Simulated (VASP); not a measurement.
# MgO in VASP: single point with r2SCAN

Aim: the single point of MgO with r2SCAN.

All numbers are computed with VASP 6.6.1; they aren't measurements. Logs are shortened: lines on timing, memory, paths and dates and some standing lists are left out, and cuts for length are marked.

**1. The cell of the first run**

The cell holds a slab with vacuum, 12 atoms: a = 3.114 Å, b = 4.349 Å, c = 24.670 Å, α = 90.00°, β = 90.00°, γ = 90.29°.

**2. Single point, r2SCAN**

POSCAR reads:

```
MgO
1.0
    3.1139740000      0.0000000000      0.0000000000
   -0.0220990000      4.3484920000      0.0000000000
    0.0000000000      0.0000000000     24.6701430800
Mg O
6 6
Direct
    0.2528190000      0.2256490000      0.3445460400
    0.7468810000      0.7544630000      0.4091097200
    0.2340660000      0.2539570000      0.4689570300
    0.7305310000      0.7676650000      0.5343448100
    0.2617520000      0.2638830000      0.5933625500
    0.7217490000      0.7740090000      0.6531979900
    0.2446870000      0.7641470000      0.3460199100
    0.7630720000      0.2572770000      0.4063426800
    0.2395230000      0.7519300000      0.4651852000
    0.7568760000      0.2596850000      0.5277840300
    0.2591900000      0.7645320000      0.5973105100
    0.7427510000      0.2778620000      0.6554539700
```

INCAR.step1 reads:

```
PREC = Accurate ; ENCUT = 580
ISMEAR = -1 ; SIGMA = 0.1286
LREAL = False ; LASPH = True
NELM = 120 ; LDIPOL = True
IDIPOL = 3 ; DIPOL = 0.5 0.5 0.500
NBANDS = 36 ; EFIELD = 0.194
GGA = PE ; ALGO = Normal
EDIFF = 1E-5 ; LWAVE = True
LCHARG = False ; GGA_COMPAT = False
NELMDL = -8
```

INCAR.step2 reads:

```
PREC = Accurate ; ENCUT = 580
EDIFF = 1E-6 ; ISMEAR = -1
SIGMA = 0.1286 ; LREAL = False
LASPH = True ; NELM = 120
ALGO = Normal ; ISIF = 2
LWAVE = False ; LCHARG = True
LDIPOL = True ; IDIPOL = 3
DIPOL = 0.5 0.5 0.500 ; METAGGA = R2SCAN
LMIXTAU = True ; LELF = True
LVHAR = True ; LVACPOTAV = True
NBANDS = 36 ; EFIELD = 0.194
ISTART = 1 ; GGA_COMPAT = False
```

KPOINTS reads:

```
Automatic mesh
0
Gamma
  6 4 1
  0 0.5 0
```

Potentials or basis: VASP PAW PBE potentials, release 64 (Mg, O).

Command:

```
> cat potpaw_PBE.64/Mg/POTCAR potpaw_PBE.64/O/POTCAR > POTCAR
> cp INCAR.step1 INCAR
> mpirun -np 1 vasp_std > vasp.out
> cp INCAR.step2 INCAR
> mpirun -np 1 vasp_std > vasp.out
```

OUTCAR:

```text
PREC = Accurate
   ENCUT = 580
   EDIFF = 1E-6
   ISMEAR = -1
   LREAL = False
   LASPH = True
   NELM = 120
   ISIF = 2
   METAGGA = R2SCAN
   ISTART = 1

 ion  position               nearest neighbor table
   1  0.253  0.226  0.345-   7 2.01   8 2.16   8 2.21   7 2.34   2 3.02   2 3.03   3 3.07   2 3.19
                             2 3.22
   2  0.747  0.754  0.409-   9 2.07   9 2.10   8 2.16   8 2.19   7 2.20   7 2.21   1 3.02   3 3.03
                             1 3.03   3 3.04   3 3.07   3 3.08   4 3.09   1 3.19   1 3.22
   3  0.234  0.254  0.469-  10 2.08   8 2.13   9 2.17  10 2.18   9 2.19   8 2.26   2 3.03   2 3.04
                             5 3.07   2 3.07   1 3.07   2 3.08   4 3.08   4 3.08   4 3.15   4 3.18
   4  0.731  0.768  0.534-  11 2.14  10 2.15  10 2.22  11 2.26   9 2.29   9 2.33   6 2.93   5 2.99
                             5 3.00   5 3.08   3 3.08   3 3.08   2 3.09   5 3.11   3 3.15   3 3.18
   5  0.262  0.264  0.593-  12 2.14  11 2.17  11 2.18  12 2.23  10 2.23  10 2.26   6 2.97   4 2.99
                             4 3.00   6 3.02   3 3.07   4 3.08   6 3.08   4 3.11   6 3.16
   6  0.722  0.774  0.653-  11 1.99  12 2.16  11 2.17  12 2.19   4 2.93   5 2.97   5 3.02   5 3.08
                             5 3.16
   7  0.245  0.764  0.346-   1 2.01   2 2.20   2 2.21   1 2.34
   8  0.763  0.257  0.406-   3 2.13   1 2.16   2 2.16   2 2.19   1 2.21   3 2.26
   9  0.240  0.752  0.465-   2 2.07   2 2.10   3 2.17   3 2.19   4 2.29   4 2.33
  10  0.757  0.260  0.528-   3 2.08   4 2.15   3 2.18   4 2.22   5 2.23   5 2.26
  11  0.259  0.765  0.597-   6 1.99   4 2.14   6 2.17   5 2.17   5 2.18   4 2.26
  12  0.743  0.278  0.655-   5 2.14   6 2.16   6 2.19   5 2.23

  LATTYP: Found a simple monoclinic cell.
 ALAT       =     3.1139740000
 B/A-ratio  =     7.9223985428
 C/A-ratio  =     1.3964625758
 COS(beta)  =    -0.0050819260

  Lattice vectors:

 A1 = (   3.1139740000,   0.0000000000,   0.0000000000)
 A2 = (   0.0000000000,   0.0000000000, -24.6701430800)
 A3 = (  -0.0220990000,   4.3484920000,   0.0000000000)

Analysis of symmetry for initial positions (statically):
=====================================================================
 Subroutine PRICEL returns:
 Original cell was already a primitive cell.

 Routine SETGRP: Setting up the symmetry group for a
 simple monoclinic supercell.

 Subroutine GETGRP returns: Found  1 space group operations
 (whereof  1 operations were pure point group operations)
 out of a pool of  4 trial point group operations.

The static configuration has the point symmetry C_1 .

Analysis of symmetry for dynamics (positions and initial velocities):
=====================================================================
 An external electric field (EFIELD) may reduce the allowed symmetry operations
 Subroutine PRICEL returns:
 Original cell was already a primitive cell.

 Routine SETGRP: Setting up the symmetry group for a
 simple monoclinic supercell.

 Subroutine GETGRP returns: Found  1 space group operations
 (whereof  1 operations were pure point group operations)
 out of a pool of  4 trial point group operations.

The dynamic configuration has the point symmetry C_1 .

 Subroutine INISYM returns: Found  1 space group operations
 (whereof  1 operations are pure point group operations),
 and found     1 'primitive' translations

----------------------------------------------------------------------------------------

                                     Primitive cell

  volume of cell :     334.0607

  direct lattice vectors                    reciprocal lattice vectors
     3.113974000  0.000000000  0.000000000     0.321133060  0.001631996  0.000000000
    -0.022099000  4.348492000  0.000000000     0.000000000  0.229964779  0.000000000
     0.000000000  0.000000000 24.670143080     0.000000000  0.000000000  0.040534828

  length of vectors
     3.113974000  4.348548153 24.670143080     0.321137207  0.229964779  0.040534828

  position of ions in fractional coordinates (direct lattice)
     0.252819000  0.225649000  0.344546040
     0.746881000  0.754463000  0.409109720
     0.234066000  0.253957000  0.468957030
     0.730531000  0.767665000  0.534344810
     0.261752000  0.263883000  0.593362550
     0.721749000  0.774009000  0.653197990
     0.244687000  0.764147000  0.346019910
[... 34 lines left out ...]
     0.000000000  0.000000000  0.040534828     0.000000000  0.000000000  1.000000000

  Length of vectors
     0.053522868  0.057491195  0.040534828

  Shift w.r.t. Gamma in fractional coordinates (k-lattice)
     0.000000000  0.500000000  0.000000000

 Subroutine IBZKPT returns following result:
 ===========================================

 Found     12 irreducible k-points:

 Following reciprocal coordinates:
            Coordinates               Weight
  0.000000  0.125000  0.000000      2.000000
  0.166667  0.125000  0.000000      2.000000
  0.333333  0.125000  0.000000      2.000000
  0.500000  0.125000  0.000000      2.000000
 -0.333333  0.125000  0.000000      2.000000
 -0.166667  0.125000  0.000000      2.000000
  0.000000  0.375000  0.000000      2.000000
  0.166667  0.375000  0.000000      2.000000
  0.333333  0.375000  0.000000      2.000000
  0.500000  0.375000  0.000000      2.000000
 -0.333333  0.375000  0.000000      2.000000
 -0.166667  0.375000  0.000000      2.000000
   k-points           NKPTS =     12   k-points in BZ     NKDIM =     12   number of bands    NBANDS=     36
   number of dos      NEDOS =    301   number of ions     NIONS =     12
   total plane-waves  NPLWV = 169344
   dimension x,y,z NGX =    24 NGY =   36 NGZ =  196
   dimension x,y,z NGXF=    48 NGYF=   72 NGZF=  392
   ions per type =               6   6
   NGX,Y,Z   is equivalent  to a cutoff of  12.81, 13.76, 13.21 a.u.
   NGXF,Y,Z  is equivalent  to a cutoff of  25.63, 27.53, 26.42 a.u.
 SYSTEM =  unknown system
   PREC   = accura    normal or accurate (medium, high low for compatibility)
   ISTART =      1    job   : 0-new  1-cont  2-samecut
   ICHARG =      0    charge: 1-file 2-atom 10-const
   ISPIN  =      1    spin polarized calculation?
   LNONCOLLINEAR =      F non collinear calculations
   LSORBIT =      F    spin-orbit coupling
   LASPH  =      T    aspherical Exc in radial PAW
   ENCUT  =  580.0 eV  42.63 Ry    6.53 a.u.   6.11  8.54 48.44*2*pi/ulx,y,z
   NELM   =    120;   NELMIN=  2; NELMDL=  0     # of ELM steps
   EDIFF  = 0.1E-05   stopping-criterion for ELM
   LREAL  =      F    real-space projection
   EDIFFG = 0.1E-04   stopping-criterion for IOM
   NSW    =      0    number of steps for IOM
   IBRION =     -1    ionic relax: 0-MD 1-quasi-New 2-CG
   NFREE  =      0    steps in history (QN), initial steepest desc. (CG)
   ISIF   =      2    stress and relaxation
   ISYM   =      2    0-nonsym 1-usesym 2-fastsym
   POTIM  = 0.5000    time-step for ionic-motion
   TEBEG  =    0.0;   TEEND  =   0.0 temperature during run
   PSTRESS=    0.0 pullay stress
   NELECT =      48.0000    total number of electrons
   NUPDOWN=      -1.0000    fix difference up-down
   EMIN   =  10.00;   EMAX   =-10.00  energy-range for DOS
   EFERMI =   0.00;   METHOD = LEGACY
   ISMEAR =    -1;   SIGMA  =   0.13  broadening in eV -4-tet -1-fermi 0-gaus
   EFERMI_NEDOS =   21; number of points for ismear=-14 and -15
   IALGO  =     38    algorithm
   IMIX   =      4    mixing-type and parameters
     AMIX     =   0.40;   BMIX     =  1.00
     AMIX_MAG =   1.60;   BMIX_MAG =  1.00
  volume/ion in A,a.u.               =      27.84       187.86
  Fermi-wavevector in a.u.,A,eV,Ry     =   0.857459  1.620363 10.003497  0.735236
  Thomas-Fermi vector in A             =   1.974516
   LORBIT       =      0    0 simple, 1 ext, 2 COOP (PROOUT), +10 PAW based schemes
   METAGGA = R2SCAN    functional components
   LHFCALC =     F    Hartree Fock is set to
   AEXX    =    0.0000 exact exchange contribution
   IVDW    =     0    specifies the selected vdW correction
   LEPSILON=     F    determine dielectric tensor
   LRPA    =     F    only Hartree local field effects (RPA)
 non-spin polarized calculation
  energy-cutoff  :      580.00
  volume of cell :      334.06
 maximum number of plane-waves:     10646
   NGX = 13   NGY = 17   NGZ = 97

 number of electron      47.9999990 magnetization

 dipolmoment           0.000000      0.000000      0.056399 electrons x Angstroem

 Free energy of the ion-electron system (eV)
  ---------------------------------------------------
  ext. energy  EPLUGINS =         0.00000000
  ---------------------------------------------------
  free energy    TOTEN  =       -91.47057575 eV

  energy without entropy =      -91.45494469  energy(sigma->0) =      -91.46276022

 E-fermi :  -0.3859     XC(G=0):  -4.7585

 val. band max:       -0.7575697035   @ k =   0.0000   0.1250   0.0000
 cond. band min:      -0.0864560589   @ k =   0.0000   0.1250   0.0000
 fundamental gap:      0.6711136446
 Fermi energy:        -0.3859054249

 k-point     1 :       0.0000    0.1250    0.0000
  band No.  band energies     occupation
      1     -21.3176      2.00000
      2     -20.4509      2.00000
      3     -19.6135      2.00000
      4     -18.9595      2.00000
      5     -18.9403      2.00000
      6     -17.3344      2.00000
[... 457 lines left out ...]
     35       6.5055      0.00000
     36       6.6344      0.00000

------------------------ aborting loop because EDIFF is reached ----------------------------------------

  FORCE on cell =-STRESS in cart. coord.  units (eV):
  Direction    XX          YY          ZZ          XY          YZ          ZX
  --------------------------------------------------------------------------------------
  -------------------------------------------------------------------------------------
  Total       -6.5062342    -22.4160048    -11.3735100      0.4448479     -1.4516761      0.5830803
  in kB      -31.2043364   -107.5086647    -54.5481177      2.1335205     -6.9623362      2.7964921
  external PRESSURE =     -64.4203729 kB  Pullay stress =       0.0000000 kB

 VOLUME and BASIS-vectors are now :
 -----------------------------------------------------------------------------
  energy-cutoff  :      580.00
  volume of cell :      334.06
      direct lattice vectors                 reciprocal lattice vectors
     3.113974000  0.000000000  0.000000000     0.321133060  0.001631996  0.000000000
    -0.022099000  4.348492000  0.000000000     0.000000000  0.229964779  0.000000000
     0.000000000  0.000000000 24.670143080     0.000000000  0.000000000  0.040534828

 POSITION                                       TOTAL-FORCE (eV/Angst)
 -----------------------------------------------------------------------------------
      0.78229      0.98123      8.50000        -0.002350      0.536977      1.767395
      2.30910      3.28078     10.09280        -0.015438     -0.180318     -1.912889
      0.72326      1.10433     11.56924         0.222272      0.192632     -1.113083
      2.25789      3.33819     13.18236         0.255175     -0.278187     -1.461935
      0.80926      1.14749     14.63834        -0.266811      0.239834      1.121380
      2.23040      3.36577     16.11449         0.564989     -0.154283     -0.597881
      0.74506      3.32289      8.53636         0.104624     -0.291009      0.609620
      2.37050      1.11877     10.02453        -0.320169     -0.185874     -0.120664
      0.72925      3.26976     11.47619         0.200719      0.277802      2.083372
      2.35115      1.12924     13.02051        -0.299798     -0.071938      1.301196
      0.79022      3.32456     14.73574        -0.487301      0.244048     -0.542894
      2.30677      1.20828     16.17014         0.044088     -0.329684     -1.133616
 -----------------------------------------------------------------------------------
    total drift:                                0.009561      0.022965     -0.003807

  FREE ENERGIE OF THE ION-ELECTRON SYSTEM (eV)
  ---------------------------------------------------
  free  energy   TOTEN  =       -91.4705757469 eV

  energy  without entropy=      -91.4549446948  energy(sigma->0) =      -91.46276022
```

Run time: 26 min. Hardware: 1 thread of Oxide Virtual Turin-like, shared host; peak memory 0.47 GiB.

What came out:

| Quantity | Value |
| --- | --- |
| Free energy | -91.4706 eV |
| Largest force | 2.111 eV/Å |
| Band gap on the k mesh | 0.67 eV |

Forces on the atoms (eV/Å):
```
Mg  -0.002  0.537  1.767
Mg  -0.015 -0.180 -1.913
Mg   0.222  0.193 -1.113
Mg   0.255 -0.278 -1.462
Mg  -0.267  0.240  1.121
Mg   0.565 -0.154 -0.598
O    0.105 -0.291  0.610
O   -0.320 -0.186 -0.121
O    0.201  0.278  2.083
O   -0.300 -0.072  1.301
O   -0.487  0.244 -0.543
O    0.044 -0.330 -1.134
```

Levels at points of the mesh, in eV from the valence-band top:
| k point | band 22 | band 23 | band 24 | band 25 | band 26 | band 27 |
| --- | --- | --- | --- | --- | --- | --- |
| (0.00, 0.12, 0.00) | -1.46 | -1.28 | 0.00 | 0.67 | 2.13 | 2.63 |

Caveat: semilocal functionals underestimate gaps, and a narrow one can read as zero; the PAW data sets were made with another functional, which shifts forces and pressure a little.
